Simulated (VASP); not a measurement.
# TeAu2S3 (P-3m1) in VASP: relaxation of cell and atoms with PBE

Aim: the relaxation of cell and atoms of TeAu2S3 with PBE.

All numbers are computed with VASP 6.6.1; they aren't measurements. Logs are shortened: lines on timing, memory, paths and dates and some standing lists are left out, and cuts for length are marked.

## Step 1: The cell of the first run

The structure is trigonal, space group P-3m1 (No. 164). Conventional cell: a = 4.116 Å, b = 4.116 Å, c = 10.152 Å, α = 90.00°, β = 90.00°, γ = 120.00°. Within 3.8 Å of Te (site symmetry -3m) lie 6 S at 2.91 Å. Within 3.8 Å of S (site symmetry 3m) lie 3 Au at 2.91 Å and 3 Te at 2.91 Å. Within 3.9 Å of S (site symmetry -3m) lie 6 Au at 2.93 Å. Within 3.8 Å of Au (site symmetry 3m) lie 6 S at 2.91 to 2.93 Å.

The cell was generated, and may not be a known phase.

## Step 2: Relaxation of cell and atoms, PBE

INCAR

```
PREC = Accurate
ENCUT = 500
EDIFF = 1E-7
ISMEAR = 0
SIGMA = 0.15
LREAL = False
LASPH = True
NELM = 120
ALGO = Normal
ISIF = 3
LWAVE = False
LCHARG = False
GGA = PE
IBRION = 2
NSW = 36
EDIFFG = -0.08
GGA_COMPAT = False
NELMIN = 4
```

KPOINTS

```
Automatic mesh
0
Gamma
  3 3 2
```

POSCAR

```
TeAu2S3
1.0
    4.1155450300      0.0000000000      0.0000000000
   -2.0577725100      3.5641665500      0.0000000000
    0.0000000000      0.0000000000     10.1524885500
Te S Au
1 3 2
Direct
    0.0000000000      0.0000000000      0.0000000000
    0.3333333300      0.6666666700      0.1657571800
    0.6666666700      0.3333333300      0.8342428200
    0.0000000000      0.0000000000      0.5000000000
    0.3333333300      0.6666666700      0.6686666600
    0.6666666700      0.3333333300      0.3313333400
```

Potentials or basis: VASP PAW PBE potentials, release 64 (Te, S, Au).

Launch:

```bash
> cat potpaw_PBE.64/Te/POTCAR potpaw_PBE.64/S/POTCAR potpaw_PBE.64/Au/POTCAR > POTCAR
> mpirun -np 1 vasp_std > vasp.out
```

OUTCAR:

```text
PREC = Accurate
   ENCUT = 500
   EDIFF = 1E-7
   ISMEAR = 0
   LREAL = False
   LASPH = True
   NELM = 120
   ISIF = 3
   GGA = PE
   IBRION = 2
   NSW = 36
   EDIFFG = -0.08
   NELMIN = 4

 ion  position               nearest neighbor table
   1  0.000  0.000  0.000-   2 2.91   3 2.91   3 2.91   2 2.91   3 2.91   2 2.91
   2  0.333  0.667  0.166-   6 2.91   6 2.91   6 2.91   1 2.91   1 2.91   1 2.91
   3  0.667  0.333  0.834-   5 2.91   5 2.91   5 2.91   1 2.91   1 2.91   1 2.91
   4  0.000  0.000  0.500-   5 2.93   6 2.93   6 2.93   5 2.93   6 2.93   5 2.93
   5  0.333  0.667  0.669-   3 2.91   3 2.91   3 2.91   4 2.93   4 2.93   4 2.93
   6  0.667  0.333  0.331-   2 2.91   2 2.91   2 2.91   4 2.93   4 2.93   4 2.93

  LATTYP: Found a hexagonal cell.
 ALAT       =     4.1155450300
 C/A-ratio  =     2.4668636781

  Lattice vectors:

 A1 = (   4.1155450300,   0.0000000000,   0.0000000000)
 A2 = (  -2.0577725100,   3.5641665500,   0.0000000000)
 A3 = (   0.0000000000,   0.0000000000,  10.1524885500)

Analysis of symmetry for initial positions (statically):
=====================================================================
 Subroutine PRICEL returns:
 Original cell was already a primitive cell.

 Routine SETGRP: Setting up the symmetry group for a
 hexagonal supercell.

 Subroutine GETGRP returns: Found 12 space group operations
 (whereof 12 operations were pure point group operations)
 out of a pool of 24 trial point group operations.

The static configuration has the point symmetry D_3d.

Analysis of symmetry for dynamics (positions and initial velocities):
=====================================================================
 Subroutine PRICEL returns:
 Original cell was already a primitive cell.

 Routine SETGRP: Setting up the symmetry group for a
 hexagonal supercell.

 Subroutine GETGRP returns: Found 12 space group operations
 (whereof 12 operations were pure point group operations)
 out of a pool of 24 trial point group operations.

The dynamic configuration has the point symmetry D_3d.

 Subroutine INISYM returns: Found 12 space group operations
 (whereof 12 operations are pure point group operations),
 and found     1 'primitive' translations

----------------------------------------------------------------------------------------

                                     Primitive cell

  volume of cell :     148.9217

  direct lattice vectors                    reciprocal lattice vectors
     4.115545030  0.000000000  0.000000000     0.242981183  0.140285251  0.000000000
    -2.057772510  3.564166550  0.000000000     0.000000000  0.280570503  0.000000000
     0.000000000  0.000000000 10.152488550     0.000000000  0.000000000  0.098498018

  length of vectors
[... 60 lines left out ...]
   NGXF,Y,Z  is equivalent  to a cutoff of  24.24, 24.24, 26.20 a.u.
 SYSTEM =  unknown system
   PREC   = accura    normal or accurate (medium, high low for compatibility)
   ISTART =      0    job   : 0-new  1-cont  2-samecut
   ICHARG =      2    charge: 1-file 2-atom 10-const
   ISPIN  =      1    spin polarized calculation?
   LNONCOLLINEAR =      F non collinear calculations
   LSORBIT =      F    spin-orbit coupling
   LASPH  =      T    aspherical Exc in radial PAW
   ENCUT  =  500.0 eV  36.75 Ry    6.06 a.u.   7.50  7.50 18.51*2*pi/ulx,y,z
   NELM   =    120;   NELMIN=  4; NELMDL= -5     # of ELM steps
   EDIFF  = 0.1E-06   stopping-criterion for ELM
   LREAL  =      F    real-space projection
   EDIFFG = -.8E-01   stopping-criterion for IOM
   NSW    =     36    number of steps for IOM
   IBRION =      2    ionic relax: 0-MD 1-quasi-New 2-CG
   NFREE  =      1    steps in history (QN), initial steepest desc. (CG)
   ISIF   =      3    stress and relaxation
   ISYM   =      2    0-nonsym 1-usesym 2-fastsym
   POTIM  = 0.5000    time-step for ionic-motion
   TEBEG  =    0.0;   TEEND  =   0.0 temperature during run
   PSTRESS=    0.0 pullay stress
   NELECT =      46.0000    total number of electrons
   NUPDOWN=      -1.0000    fix difference up-down
   EMIN   =  10.00;   EMAX   =-10.00  energy-range for DOS
   EFERMI =   0.00;   METHOD = LEGACY
   ISMEAR =     0;   SIGMA  =   0.15  broadening in eV -4-tet -1-fermi 0-gaus
   EFERMI_NEDOS =   21; number of points for ismear=-14 and -15
   IALGO  =     38    algorithm
   IMIX   =      4    mixing-type and parameters
     AMIX     =   0.40;   BMIX     =  1.00
     AMIX_MAG =   1.60;   BMIX_MAG =  1.00
  volume/ion in A,a.u.               =      24.82       167.50
  Fermi-wavevector in a.u.,A,eV,Ry     =   1.106645  2.091255 16.662541  1.224662
  Thomas-Fermi vector in A             =   2.243148
   LORBIT       =      0    0 simple, 1 ext, 2 COOP (PROOUT), +10 PAW based schemes
   GGA     = PE    functional components
   LHFCALC =     F    Hartree Fock is set to
   AEXX    =    0.0000 exact exchange contribution
   IVDW    =     0    specifies the selected vdW correction
   LEPSILON=     F    determine dielectric tensor
   LRPA    =     F    only Hartree local field effects (RPA)
 conjugate gradient relaxation of ions
 non-spin polarized calculation
 Gauss-broadening in eV      SIGMA  =   0.15
  energy-cutoff  :      500.00
  volume of cell :      148.92
 maximum number of plane-waves:      3818
 NGX is ok and might be reduce to    30

--------------------------------------- Ionic step        1  -------------------------------------------

 number of electron      46.0000002 magnetization

 Free energy of the ion-electron system (eV)
  ---------------------------------------------------
  ext. energy  EPLUGINS =         0.00000000
  ---------------------------------------------------
  free energy    TOTEN  =       -19.43170267 eV

  energy without entropy =      -19.38286200  energy(sigma->0) =      -19.40728234

 E-fermi :   4.4807     XC(G=0):  -9.6987

 val. band max:        4.3570419867   @ k =   0.3333   0.0000   0.5000
 cond. band min:       4.4965581536   @ k =   0.3333   0.0000   0.5000
 fundamental gap:      0.1395161669
 Fermi energy:         4.4807345019

 k-point     1 :       0.0000    0.0000    0.0000
  band No.  band energies     occupation
      1      -9.7644      2.00000
      2      -8.3741      2.00000
      3      -7.4483      2.00000
      4      -5.4169      2.00000
      5      -0.2579      2.00000
      6       0.5872      2.00000
[... 448 lines left out ...]
--------------------------------------- Ionic step        8  -------------------------------------------

 number of electron      46.0000005 magnetization

 Free energy of the ion-electron system (eV)
  ---------------------------------------------------
  ext. energy  EPLUGINS =         0.00000000
  ---------------------------------------------------
  free energy    TOTEN  =       -20.74173598 eV

  energy without entropy =      -20.69113983  energy(sigma->0) =      -20.71643790

 E-fermi :   7.1733     XC(G=0): -10.8171

 val. band max:        7.1698012861   @ k =   0.0000   0.0000   0.0000
 cond. band min:       7.6812792524   @ k =   0.0000   0.0000   0.5000
 fundamental gap:      0.5114779663
 Fermi energy:         7.1733129686

 k-point     1 :       0.0000    0.0000    0.0000
  band No.  band energies     occupation
      1      -8.0196      2.00000
      2      -6.4712      2.00000
      3      -5.9042      2.00000
      4      -2.6064      2.00000
      5       1.1976      2.00000
      6       1.6415      2.00000
[... 202 lines left out ...]
  FREE ENERGIE OF THE ION-ELECTRON SYSTEM (eV)
  ---------------------------------------------------
  free  energy   TOTEN  =       -20.7417359753 eV

  energy  without entropy=      -20.6911398322  energy(sigma->0) =      -20.71643790

 reached required accuracy - stopping structural energy minimisation
```

CONTCAR:

```text
TeAu2S3
   1.00000000000000
     3.9738560379432051   -0.0000000002391698   -0.0000000000000000
    -1.9869280143508683    3.4414602831394436   -0.0000000000000000
     0.0000000000000000   -0.0000000000000000    8.7093299643048656
  Te              S               Au
     1     3     2
Direct
     0.0000000000000000    0.0000000000000000    0.0000000000000000
     0.3333333300000021    0.6666666699999979    0.1841893922699524
     0.6666666699999979    0.3333333300000021    0.8158106077300477
     0.0000000000000000    0.0000000000000000    0.5000000000000000
     0.3333333300000021    0.6666666699999979    0.6629874742955562
     0.6666666699999979    0.3333333300000021    0.3370125257044438

  0.00000000E+00  0.00000000E+00  0.00000000E+00
  0.00000000E+00  0.00000000E+00  0.00000000E+00
  0.00000000E+00  0.00000000E+00  0.00000000E+00
  0.00000000E+00  0.00000000E+00  0.00000000E+00
  0.00000000E+00  0.00000000E+00  0.00000000E+00
  0.00000000E+00  0.00000000E+00  0.00000000E+00
```

Run time: 4.7 min. Hardware: 1 thread of Intel Xeon 8481C, shared host; peak memory 0.28 GiB.

Results:

* Free energy: -20.7417 eV
* Relaxed volume: 19.85 Å³/atom
* Relaxed cell: a = 3.974 Å, b = 3.974 Å, c = 8.709 Å, α = 90.00°, β = 90.00°, γ = 120.00°
* Space group after relaxing (to 0.1 Å): P-3m1 (No. 164)
* Energy gained by relaxing: 218.3 meV/atom
* Ionic steps: 8
* Pressure after relaxing: 0.0 GPa
* Largest force after relaxing: 0.058 eV/Å
* Band gap on the k mesh: zero (bands 23 and 24 overlap by 0.79 eV)

Forces on the atoms (eV/Å):
```
Te   0.000  0.000  0.000
S    0.000  0.000  0.021
S    0.000  0.000 -0.021
S    0.000  0.000  0.000
Au   0.000  0.000 -0.058
Au   0.000  0.000  0.058
```

The path:
| step | energy change (eV) | largest force (eV/Å) | pressure (GPa) | volume (Å³) |
| --- | --- | --- | --- | --- |
| 1 | 0.0000 | 0.2989 | -10.23 | 148.92 |
| 2 | -1.0699 | 0.8363 | 3.15 | 117.31 |
| 3 | -1.1040 | 0.7155 | 0.23 | 121.12 |
| 4 | -1.1792 | 0.5675 | 0.30 | 120.46 |
| 5 | -1.2991 | 0.1639 | 0.88 | 118.29 |
| 6 | -1.3045 | 0.0616 | 1.14 | 117.62 |
| 7 | -1.2950 | 0.0529 | -1.82 | 121.62 |
| 8 | -1.3100 | 0.0582 | -0.03 | 119.11 |

Final structure:
```cif
data_structure
_symmetry_space_group_name_H-M 'P 1'
_symmetry_Int_Tables_number 1
_cell_length_a 3.9739
_cell_length_b 3.9739
_cell_length_c 8.7093
_cell_angle_alpha 90.000
_cell_angle_beta 90.000
_cell_angle_gamma 120.000
_cell_volume 119.11
loop_
_atom_site_label
_atom_site_type_symbol
_atom_site_fract_x
_atom_site_fract_y
_atom_site_fract_z
_atom_site_occupancy
Te1 Te 0.00000 0.00000 0.00000 1
S1 S 0.33333 0.66667 0.18419 1
S2 S 0.66667 0.33333 0.81581 1
S3 S 0.00000 0.00000 0.50000 1
Au1 Au 0.33333 0.66667 0.66299 1
Au2 Au 0.66667 0.33333 0.33701 1
```

Caveat: the k points lie up to 0.61 Å⁻¹ apart in the final cell, too coarse for converged energies and pressures of a metal; the volume moved by over 15 % at a fixed basis, so the end points are rough; spin-orbit coupling is left out, which moves the levels of the heavy elements; the relaxation stopped at a loose force limit of 0.08 eV/Å, so its end isn't a converged minimum.

The gap in the log of VASP goes by the Fermi energy; the results here count the filled bands.